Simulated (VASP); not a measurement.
# Ti in VASP: single point with PBE

Aim: the single point of Ti with PBE.

Program: VASP 6.6.1. These are calculated values, not measurements. Logs are shortened: lines on timing, memory, paths and dates and some standing lists are left out, and cuts for length are marked.

### 1 The cell of the first run

The cell holds a slab with vacuum, 4 atoms: a = 2.936 Å, b = 2.936 Å, c = 25.741 Å, α = 90.00°, β = 90.00°, γ = 120.00°.

### 2 Single point, PBE

The input, INCAR:

```
ALGO = Normal ; DIPOL = 0.5 0.5 0.365
EDIFF = 1E-6 ; ENCUT = 400
GGA = PE ; GGA_COMPAT = False
IDIPOL = 3 ; ISIF = 2
ISMEAR = 1 ; LASPH = True
LCHARG = True ; LDIPOL = True
LELF = True ; LREAL = False
LVACPOTAV = True ; LVHAR = True
LWAVE = False ; NBANDS = 32
NELM = 120 ; NELMDL = -8
PREC = Accurate ; SIGMA = 0.1
```

The input, KPOINTS:

```
k-points
0
Gamma
  15 15 1
```

The input, POSCAR:

```
Ti
1.0
    2.9361876873      0.0000000000      0.0000000000
   -1.4680938437      2.5428131275      0.0000000000
    0.0000000000      0.0000000000     25.7413564332
Ti
4
Direct
    0.3333333333      0.6666666667      0.2330879500
    0.6666666667      0.3333333333      0.3169435156
    0.3333333333      0.6666666667      0.4112240974
    0.6666666667      0.3333333333      0.4988606492
```

Potentials or basis: VASP PAW PBE potentials, release 64 (Ti_sv).

Started as:

```console
$ cat potpaw_PBE.64/Ti_sv/POTCAR > POTCAR
$ mpirun -np 1 vasp_std > vasp.out
```

OUTCAR:

```text
EDIFF = 1E-6
   ENCUT = 400
   GGA = PE
   ISIF = 2
   ISMEAR = 1
   LASPH = True
   LREAL = False
   NELM = 120
   NELMDL = -8
   PREC = Accurate

 ion  position               nearest neighbor table
   1  0.333  0.667  0.233-   2 2.74   2 2.74   2 2.74
   2  0.667  0.333  0.317-   1 2.74   1 2.74   1 2.74
   3  0.333  0.667  0.411-   4 2.82   4 2.82   4 2.82
   4  0.667  0.333  0.499-   3 2.82   3 2.82   3 2.82

  LATTYP: Found a hexagonal cell.
 ALAT       =     2.9361876873
 C/A-ratio  =     8.7669315366

  Lattice vectors:

 A1 = (   2.9361876873,   0.0000000000,   0.0000000000)
 A2 = (  -1.4680938437,   2.5428131275,   0.0000000000)
 A3 = (   0.0000000000,   0.0000000000,  25.7413564332)

Analysis of symmetry for initial positions (statically):
=====================================================================
 Subroutine PRICEL returns:
 Original cell was already a primitive cell.

 Routine SETGRP: Setting up the symmetry group for a
 hexagonal supercell.

 Subroutine GETGRP returns: Found  6 space group operations
 (whereof  6 operations were pure point group operations)
 out of a pool of 24 trial point group operations.

The static configuration has the point symmetry C_3v.

Analysis of symmetry for dynamics (positions and initial velocities):
=====================================================================
 Subroutine PRICEL returns:
 Original cell was already a primitive cell.

 Routine SETGRP: Setting up the symmetry group for a
 hexagonal supercell.

 Subroutine GETGRP returns: Found  6 space group operations
 (whereof  6 operations were pure point group operations)
 out of a pool of 24 trial point group operations.

The dynamic configuration has the point symmetry C_3v.

 Subroutine INISYM returns: Found  6 space group operations
 (whereof  6 operations are pure point group operations),
 and found     1 'primitive' translations

----------------------------------------------------------------------------------------

                                     Primitive cell

  volume of cell :     192.1895

  direct lattice vectors                    reciprocal lattice vectors
     2.936187687  0.000000000  0.000000000     0.340577683  0.196632617  0.000000000
    -1.468093844  2.542813128  0.000000000     0.000000000  0.393265234  0.000000000
     0.000000000  0.000000000 25.741356433     0.000000000  0.000000000  0.038847992

[... 91 lines left out ...]
   IBRION =     -1    ionic relax: 0-MD 1-quasi-New 2-CG
   NFREE  =      0    steps in history (QN), initial steepest desc. (CG)
   ISIF   =      2    stress and relaxation
   ISYM   =      2    0-nonsym 1-usesym 2-fastsym
   POTIM  = 0.5000    time-step for ionic-motion
   TEBEG  =    0.0;   TEEND  =   0.0 temperature during run
   PSTRESS=    0.0 pullay stress
   NELECT =      48.0000    total number of electrons
   NUPDOWN=      -1.0000    fix difference up-down
   EMIN   =  10.00;   EMAX   =-10.00  energy-range for DOS
   EFERMI =   0.00;   METHOD = LEGACY
   ISMEAR =     1;   SIGMA  =   0.10  broadening in eV -4-tet -1-fermi 0-gaus
   EFERMI_NEDOS =   21; number of points for ismear=-14 and -15
   IALGO  =     38    algorithm
   IMIX   =      4    mixing-type and parameters
     AMIX     =   0.40;   BMIX     =  1.00
     AMIX_MAG =   1.60;   BMIX_MAG =  1.00
  volume/ion in A,a.u.               =      48.05       324.24
  Fermi-wavevector in a.u.,A,eV,Ry     =   1.030968  1.948248 14.461575  1.062896
  Thomas-Fermi vector in A             =   2.165093
   LORBIT       =      0    0 simple, 1 ext, 2 COOP (PROOUT), +10 PAW based schemes
   GGA     = PE    functional components
   LHFCALC =     F    Hartree Fock is set to
   AEXX    =    0.0000 exact exchange contribution
   IVDW    =     0    specifies the selected vdW correction
   LEPSILON=     F    determine dielectric tensor
   LRPA    =     F    only Hartree local field effects (RPA)
 non-spin polarized calculation
 Methfessel and Paxton  Order N= 1 SIGMA  =   0.10
  energy-cutoff  :      400.00
  volume of cell :      192.19
 maximum number of plane-waves:      3518
 NGX is ok and might be reduce to    20

 dipolmoment           0.000000      0.000000     -0.000707 electrons x Angstroem

 number of electron      47.9999999 magnetization

 dipolmoment           0.000000      0.000000      0.002852 electrons x Angstroem

 Free energy of the ion-electron system (eV)
  ---------------------------------------------------
  ext. energy  EPLUGINS =         0.00000000
  ---------------------------------------------------
  free energy    TOTEN  =       -29.46248922 eV

  energy without entropy =      -29.46246429  energy(sigma->0) =      -29.46248091

 E-fermi :   0.2910     XC(G=0):  -4.9634

 val. band max:        0.2806873127   @ k =   0.3333   0.2000   0.0000
 cond. band min:       0.2950223377   @ k =   0.4000   0.2000   0.0000
 fundamental gap:      0.0143350250
 Fermi energy:         0.2910379099

 k-point     1 :       0.0000    0.0000    0.0000
  band No.  band energies     occupation
      1     -56.6591      2.00000
      2     -56.6084      2.00000
      3     -56.4610      2.00000
      4     -56.3832      2.00000
      5     -33.1510      2.00000
      6     -33.0752      2.00000
[... 829 lines left out ...]
     31       2.3881      0.00000
     32       2.9174      0.00000

 [... further k-points ...]

------------------------ aborting loop because EDIFF is reached ----------------------------------------

  FORCE on cell =-STRESS in cart. coord.  units (eV):
  Direction    XX          YY          ZZ          XY          YZ          ZX
  --------------------------------------------------------------------------------------
  -------------------------------------------------------------------------------------
  Total       -1.1834175     -1.1834175     -1.4414570      0.0000000      0.0000000     -0.0000000
  in kB       -9.8654953     -9.8654953    -12.0166273      0.0000000      0.0000000     -0.0000000
  external PRESSURE =     -10.5825393 kB  Pullay stress =       0.0000000 kB

 VOLUME and BASIS-vectors are now :
 -----------------------------------------------------------------------------
  energy-cutoff  :      400.00
  volume of cell :      192.19
      direct lattice vectors                 reciprocal lattice vectors
     2.936187687  0.000000000  0.000000000     0.340577683  0.196632617  0.000000000
    -1.468093844  2.542813128  0.000000000     0.000000000  0.393265234  0.000000000
     0.000000000  0.000000000 25.741356433     0.000000000  0.000000000  0.038847992

 POSITION                                       TOTAL-FORCE (eV/Angst)
 -----------------------------------------------------------------------------------
     -0.00000      1.69521      6.00000        -0.000000      0.000000      0.007231
      1.46809      0.84760      8.15856         0.000000     -0.000000      0.001145
     -0.00000      1.69521     10.58547        -0.000000      0.000000      0.437939
      1.46809      0.84760     12.84135         0.000000     -0.000000     -0.446315
 -----------------------------------------------------------------------------------
    total drift:                                0.000000      0.000000      0.000404

  FREE ENERGIE OF THE ION-ELECTRON SYSTEM (eV)
  ---------------------------------------------------
  free  energy   TOTEN  =       -29.4624892193 eV

  energy  without entropy=      -29.4624642920  energy(sigma->0) =      -29.46248091

 vacuum level on the upper side and lower side of the slab         4.792         4.722
```

It took 4.7 min on 1 thread of Intel Xeon 8481C, shared host; peak memory 0.28 GiB.

What came out:

```
Free energy            : -29.4625 eV
Largest force          : 0.446 eV/Å
Band gap on the k mesh : zero (bands 24 and 25 overlap by 1.12 eV)
```

Forces in eV/Å, atoms in the order of the input:
```
Ti   0.000  0.000  0.007
Ti   0.000  0.000  0.001
Ti   0.000  0.000  0.438
Ti   0.000  0.000 -0.446
```
